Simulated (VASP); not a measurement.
Write the native input for VASP 6.6.1 that does the following.

```yaml
Task: single point
Functional: r2SCAN
Potentials_or_basis: VASP PAW PBE potentials, release 64 (Na_sv, F)
Cutoff: 1250 eV
k_mesh: 10 × 10 × 10
Occupations: gaussian, width 0.01 eV
Spin: no spin polarisation
Dipole_correction: no
Further_INCAR_settings: ALGO = Normal; EDIFF = 1e-06; NBANDS = 15
```

NaF:

```
Na F
1.0
     0.05069    2.34786    2.34786
     2.34786    0.05069    2.34786
     2.34786    2.34786    0.05069
Na F
1 1
Cartesian
  0.0000 0.0000 0.0000
  2.3732 2.3732 2.3732
```

This cell differs from its parent crystal: strain along [111] +3.3%.

The input as run:

POSCAR

```
NaF
1.0
    0.0506908425      2.3478589306      2.3478589306
    2.3478589306      0.0506908425      2.3478589306
    2.3478589306      2.3478589306      0.0506908425
Na F
1 1
Direct
    0.0000000000      0.0000000000      0.0000000000
    0.5000000000      0.5000000000      0.5000000000
```

INCAR.step1

```
SYSTEM = NaF
ALGO     = Normal         ! electronic algorithm
EDIFF    = 1E-5           ! SCF threshold, eV
ENCUT    = 1250           ! plane-wave cutoff, eV
GGA      = PE             ! functional
GGA_COMPAT= .False.      
ISMEAR   = 0              ! smearing method
LASPH    = .True.         ! aspherical terms in the spheres
LCHARG   = .False.        ! write CHGCAR
LREAL    = .False.        ! projectors in reciprocal space
LWAVE    = .True.         ! write WAVECAR
NBANDS   = 15             ! bands
NELM     = 120            ! most SCF steps
PREC     = Accurate       ! precision mode
SIGMA    = 0.01           ! smearing width, eV
```

INCAR.step2

```
SYSTEM = NaF
ALGO     = Normal         ! electronic algorithm
EDIFF    = 1E-6           ! SCF threshold, eV
ENCUT    = 1250           ! plane-wave cutoff, eV
GGA_COMPAT= .False.      
ISIF     = 2              ! what is computed and relaxed
ISMEAR   = 0              ! smearing method
ISTART   = 1            
LASPH    = .True.         ! aspherical terms in the spheres
LCHARG   = .False.        ! write CHGCAR
LMIXTAU  = .True.       
LREAL    = .False.        ! projectors in reciprocal space
LWAVE    = .False.        ! write WAVECAR
METAGGA  = R2SCAN         ! meta-GGA
NBANDS   = 15             ! bands
NELM     = 120            ! most SCF steps
PREC     = Accurate       ! precision mode
SIGMA    = 0.01           ! smearing width, eV
```

KPOINTS

```
k-points
0
Gamma
  10 10 10
  0 0 0
```

Potentials or basis: VASP PAW PBE potentials, release 64 (Na_sv, F).

Command:

```sh
$ cat potpaw_PBE.64/Na_sv/POTCAR potpaw_PBE.64/F/POTCAR > POTCAR
$ cp INCAR.step1 INCAR
$ mpirun -np 1 vasp_std > vasp.out
$ cp INCAR.step2 INCAR
$ mpirun -np 1 vasp_std > vasp.out
```

Results of the run:

```yaml
Pressure: -1.7 GPa
Band_gap_on_the_k_mesh: 7.06 eV
```

Caveat: the cell differs from its parent crystal (strain along [111] +3.3%); the PAW data sets were made with another functional, which shifts forces and pressure a little.

Run time: 6.6 min on 1 thread of Intel(R) Xeon(R) Platinum 8259CL CPU @ 2.50GHz (Skylake/Cascade Lake), with other jobs on the host, peak memory 0.34 GiB.
